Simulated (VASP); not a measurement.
# Fe (Im-3m) in VASP: notebook, part 2 of 2

VASP 6.6.1.

## (4) Single point, PBE, collinear spin, ferromagnetic start (volume scaled by 1.04)

File INCAR:

```
ALGO = Normal
EDIFF = 1E-7
ENCUT = 520
GGA = PE
ISIF = 2
ISMEAR = -1
ISPIN = 2
LASPH = True
LCHARG = False
LMAXMIX = 4
LORBIT = 11
LREAL = False
LWAVE = False
MAGMOM = 2.138 2.138
NBANDS = 19
NELM = 150
PREC = Accurate
SIGMA = 0.05
```

File KPOINTS:

```
k-points
0
Gamma
  18 18 18
```

File POSCAR:

```
Fe
1.0
    2.8282376056      0.0000000000      0.0000000000
    0.0000000000      2.8282376056      0.0000000000
    0.0000000000      0.0000000000      2.8282376056
Fe
2
Direct
    0.0000000000      0.0000000000      0.0000000000
    0.5000000000      0.5000000000      0.5000000000
```

Potentials or basis: VASP PAW PBE potentials, release 64 (Fe).

Started as:

```
$ cat potpaw_PBE.64/Fe/POTCAR > POTCAR
$ mpirun -np 1 vasp_std > vasp.out
```

OUTCAR:

```text
EDIFF = 1E-7
   ENCUT = 520
   GGA = PE
   ISIF = 2
   ISMEAR = -1
   ISPIN = 2
   LASPH = True
   LORBIT = 11
   LREAL = False
   NELM = 150
   PREC = Accurate

 ion  position               nearest neighbor table
   1  0.000  0.000  0.000-   2 2.45   2 2.45   2 2.45   2 2.45   2 2.45   2 2.45   2 2.45   2 2.45

   2  0.500  0.500  0.500-   1 2.45   1 2.45   1 2.45   1 2.45   1 2.45   1 2.45   1 2.45   1 2.45

  LATTYP: Found a simple cubic cell.
 ALAT       =     2.8282376056

  Lattice vectors:

 A1 = (   2.8282376056,   0.0000000000,   0.0000000000)
 A2 = (   0.0000000000,   2.8282376056,   0.0000000000)
 A3 = (   0.0000000000,   0.0000000000,   2.8282376056)
[... 1298 lines left out ...]
 VOLUME and BASIS-vectors are now :
 -----------------------------------------------------------------------------
  energy-cutoff  :      520.00
  volume of cell :       22.62
      direct lattice vectors                 reciprocal lattice vectors
     2.828237606  0.000000000  0.000000000     0.353577082  0.000000000  0.000000000
     0.000000000  2.828237606  0.000000000     0.000000000  0.353577082  0.000000000
     0.000000000  0.000000000  2.828237606     0.000000000  0.000000000  0.353577082

 POSITION                                       TOTAL-FORCE (eV/Angst)
 -----------------------------------------------------------------------------------
      0.00000      0.00000      0.00000         0.000000      0.000000     -0.000000
      1.41412      1.41412      1.41412         0.000000     -0.000000      0.000000
 -----------------------------------------------------------------------------------
    total drift:                                0.000000      0.000000     -0.000000

  FREE ENERGIE OF THE ION-ELECTRON SYSTEM (eV)
  ---------------------------------------------------
  free  energy   TOTEN  =       -16.4936459074 eV

  energy  without entropy=      -16.4776454426  energy(sigma->0) =      -16.48564568

 total charge

# of ion       s       p       d       tot
------------------------------------------
    1        0.489   0.545   6.242   7.277
    2        0.489   0.545   6.242   7.277
--------------------------------------------------
tot          0.978   1.091  12.484  14.554

 magnetization (x)

# of ion       s       p       d       tot
------------------------------------------
    1       -0.013  -0.055   2.244   2.176
    2       -0.013  -0.055   2.244   2.176
--------------------------------------------------
tot         -0.026  -0.110   4.488   4.351
```

OSZICAR:

```text
N       E                     dE             d eps       ncg     rms          rms(c)
DAV:   1     0.759002535201E+02    0.75900E+02   -0.72365E+03 18088   0.107E+03
DAV:   2    -0.152262397450E+02   -0.91126E+02   -0.80389E+02 16813   0.202E+02
DAV:   3    -0.185546499096E+02   -0.33284E+01   -0.31940E+01 18391   0.495E+01
DAV:   4    -0.185813673375E+02   -0.26717E-01   -0.26704E-01 18610   0.413E+00
DAV:   5    -0.185816670735E+02   -0.29974E-03   -0.29973E-03 18751   0.411E-01    0.162E+01
DAV:   6    -0.166327360193E+02    0.19489E+01   -0.74544E+00 18291   0.553E+01    0.788E+00
DAV:   7    -0.165171075087E+02    0.11563E+00   -0.71994E-01 19179   0.153E+01    0.475E+00
DAV:   8    -0.165078042634E+02    0.93032E-02   -0.15834E-02 20105   0.951E-01    0.206E+00
DAV:   9    -0.164934104380E+02    0.14394E-01   -0.55932E-03 22763   0.675E-01    0.563E-01
DAV:  10    -0.164936734667E+02   -0.26303E-03   -0.17713E-03 20785   0.472E-01    0.214E-01
DAV:  11    -0.164936390088E+02    0.34458E-04   -0.22016E-04 20297   0.224E-01    0.542E-02
DAV:  12    -0.164936445102E+02   -0.55013E-05   -0.16711E-05 19747   0.500E-02    0.133E-02
DAV:  13    -0.164936452875E+02   -0.77733E-06   -0.10588E-06 20356   0.944E-03    0.106E-02
DAV:  14    -0.164936459538E+02   -0.66629E-06   -0.42471E-07 18267   0.855E-03    0.920E-04
DAV:  15    -0.164936459074E+02    0.46389E-07   -0.10912E-08  9209   0.962E-04
   1 F= -.16493646E+02 E0= -.16485646E+02  d E =-.160005E-01  mag=     4.3587
```

Run time: 3.5 min. Hardware: 1 thread of Intel Xeon 8259CL, shared host; peak memory 0.25 GiB.

What came out:

```
Free energy                                           : -16.4936 eV
Pressure                                              : 0.6 GPa
Net moment                                            : 4.36 μB per cell
Site moments                                          : Fe +2.18 μB
Valence electrons inside the program's atomic spheres : Fe 7.28
```

Levels at points of the mesh, in eV from the Fermi level:
Spin up:
```
           k point  band 8  band 9  band 10  band 11  band 12  band 13
(0.00, 0.00, 0.00)   -1.09    0.13     0.13     0.13     9.97     9.97
(0.50, 0.00, 0.00)   -1.86   -1.11    -1.11     0.23     0.23    17.15
(0.50, 0.50, 0.00)   -0.90    0.40     0.40     0.52     0.52     7.40
(0.50, 0.50, 0.50)   -0.86   -0.86    -0.86     8.67     8.67     8.67
```
Spin down:
| k point | band 2 | band 3 | band 4 | band 5 | band 6 | band 7 | band 8 | band 9 | band 10 | band 11 |
| --- | --- | --- | --- | --- | --- | --- | --- | --- | --- | --- |
| (0.00, 0.00, 0.00) | -3.05 | -3.05 | -0.41 | -0.41 | -0.41 | 1.66 | 1.66 | 2.30 | 2.30 | 2.30 |
| (0.50, 0.00, 0.00) | -4.07 | -0.79 | -0.79 | -0.03 | -0.03 | -0.03 | -0.03 | 0.91 | 0.91 | 2.58 |
| (0.50, 0.50, 0.00) | -3.67 | -1.70 | -1.70 | 0.63 | 0.63 | 1.51 | 1.51 | 1.92 | 1.92 | 2.60 |
| (0.50, 0.50, 0.50) | -1.86 | -1.86 | -1.86 | -1.86 | -1.86 | 1.96 | 1.96 | 1.96 | 1.96 | 9.55 |

Caveat: the cell differs from its parent crystal (volume scaled by 1.04).

## (5) Single point, PBE

This run uses another cell than the first one, of 10.53 Å³/atom, 0.927 times its volume.

File INCAR:

```
  PREC = Accurate
  ENCUT = 520
  EDIFF = 1E-6
  ISMEAR = -1
  SIGMA = 0.1
  LREAL = False
  LASPH = True
  NELM = 60
  ALGO = Normal
  ISIF = 2
  LWAVE = False
  LCHARG = False
  GGA = PE
  NBANDS = 10
```

File KPOINTS:

```
Automatic mesh
0
Gamma
  15 15 15
```

File POSCAR:

```
Fe
1.0
   -1.3807997163      1.3807997163      1.3807997163
    1.3807997163     -1.3807997163      1.3807997163
    1.3807997163      1.3807997163     -1.3807997163
Fe
1
Direct
    0.0000000000      0.0000000000      0.0000000000
```

Potentials or basis: VASP PAW PBE potentials, release 64 (Fe).

Started as:

```
$ cat potpaw_PBE.64/Fe/POTCAR > POTCAR
$ mpirun -np 1 vasp_std > vasp.out
```

OUTCAR:

```text
PREC = Accurate
   ENCUT = 520
   EDIFF = 1E-6
   ISMEAR = -1
   LREAL = False
   LASPH = True
   NELM = 60
   ISIF = 2
   GGA = PE

 ion  position               nearest neighbor table
   1  0.000  0.000  0.000-

  LATTYP: Found a body centered cubic cell.
 ALAT       =     2.7615994326

  Lattice vectors:

 A1 = (  -1.3807997163,   1.3807997163,   1.3807997163)
 A2 = (   1.3807997163,  -1.3807997163,   1.3807997163)
[... 489 lines left out ...]
      8      20.4169      0.00000
      9      27.1210      0.00000
     10      34.1043      0.00000

 [... further k-points ...]

------------------------ aborting loop because EDIFF is reached ----------------------------------------

  FORCE on cell =-STRESS in cart. coord.  units (eV):
  Direction    XX          YY          ZZ          XY          YZ          ZX
  --------------------------------------------------------------------------------------
  -------------------------------------------------------------------------------------
  Total       -0.0326703     -0.0326703     -0.0326703      0.0000000     -0.0000000      0.0000000
  in kB       -4.9706271     -4.9706271     -4.9706271      0.0000000     -0.0000000      0.0000000
  external PRESSURE =      -4.9706271 kB  Pullay stress =       0.0000000 kB

 VOLUME and BASIS-vectors are now :
 -----------------------------------------------------------------------------
  energy-cutoff  :      520.00
  volume of cell :       10.53
      direct lattice vectors                 reciprocal lattice vectors
    -1.380799716  1.380799716  1.380799716     0.000000000  0.362108997  0.362108997
     1.380799716 -1.380799716  1.380799716     0.362108997  0.000000000  0.362108997
     1.380799716  1.380799716 -1.380799716     0.362108997  0.362108997  0.000000000

 POSITION                                       TOTAL-FORCE (eV/Angst)
 -----------------------------------------------------------------------------------
      0.00000      0.00000      0.00000         0.000000      0.000000      0.000000
 -----------------------------------------------------------------------------------
    total drift:                                0.000000     -0.000000      0.000000

  FREE ENERGIE OF THE ION-ELECTRON SYSTEM (eV)
  ---------------------------------------------------
  free  energy   TOTEN  =        -7.8191328293 eV

  energy  without entropy=       -7.7141861170  energy(sigma->0) =       -7.76665947
```

OSZICAR:

```text
N       E                     dE             d eps       ncg     rms          rms(c)
DAV:   1     0.185368539374E+02    0.18537E+02   -0.43851E+03  2490   0.105E+03
DAV:   2    -0.873544938820E+01   -0.27272E+02   -0.26028E+02  2410   0.137E+02
DAV:   3    -0.927347305860E+01   -0.53802E+00   -0.52848E+00  2692   0.240E+01
DAV:   4    -0.927557749686E+01   -0.21044E-02   -0.21041E-02  2564   0.136E+00
DAV:   5    -0.927559164257E+01   -0.14146E-04   -0.14146E-04  2616   0.109E-01    0.119E+01
DAV:   6    -0.793097485012E+01    0.13446E+01   -0.11520E+01  2586   0.530E+01    0.208E+00
DAV:   7    -0.783721011956E+01    0.93765E-01   -0.61720E-01  2640   0.119E+01    0.957E-01
DAV:   8    -0.782228337942E+01    0.14927E-01   -0.12764E-02  3574   0.110E+00    0.337E-01
DAV:   9    -0.781913155929E+01    0.31518E-02   -0.17186E-03  2860   0.326E-01    0.598E-02
DAV:  10    -0.781913915931E+01   -0.76000E-05   -0.54579E-06  2656   0.243E-02    0.258E-02
DAV:  11    -0.781913274408E+01    0.64152E-05   -0.41178E-07  1380   0.487E-03    0.138E-03
DAV:  12    -0.781913282926E+01   -0.85187E-07   -0.12411E-08  1250   0.147E-03
   1 F= -.78191328E+01 E0= -.77666595E+01  d E =-.104947E+00
```

stdout:

```text
POSCAR found type information on POSCAR Fe
 POSCAR found :  1 types and       1 ions
 scaLAPACK will be used
 LDA part: xc-table for (Slater+PW92), standard interpolation
 POSCAR, INCAR and KPOINTS ok, starting setup
 FFT: planning ... GRIDC
 FFT: planning ... GRID_SOFT
 FFT: planning ... GRID
 WAVECAR not read
 entering main loop
```

It took 18 s on 1 thread of AMD EPYC 7R13, shared host; peak memory 0.1 GiB.

Results:

```yaml
Free_energy: -7.8191 eV
Pressure: -0.5 GPa
Band_gap_on_the_k_mesh: zero (band 4 reaches 7.64 eV, above the bottom of band 5 at 5.77 eV)
```

Caveat: the run has no spin polarisation. Spin polarisation is off, so any magnetic state and its effect on volume and gap are missing.

## (6) The runs side by side

| spin | cell | k mesh | smearing | gap on the mesh (eV) | pressure (GPa) | moment (μB) |
| --- | --- | --- | --- | --- | --- | --- |
| collinear, ferromagnetic start | a = 2.453 Å, angles 109.5°, 1 atom | 15 × 15 × 15 | fermi-dirac 0.6 eV | none | -0.4 | 0.65 |
| collinear, ferromagnetic start | a = 2.828 Å, 2 atoms | 18 × 18 × 18 | fermi-dirac 0.05 eV | none | 0.6 | 4.36 |
| off | a = 2.392 Å, angles 109.5°, 1 atom | 15 × 15 × 15 | fermi-dirac 0.1 eV | none | -0.5 | - |

Alike in all rows: task single point; level PBE; potentials or basis VASP PAW PBE potentials, release 64 (Fe); cutoff (eV) 520.

Total energies depend on the potentials used, so only differences within one code and one set of settings carry meaning.
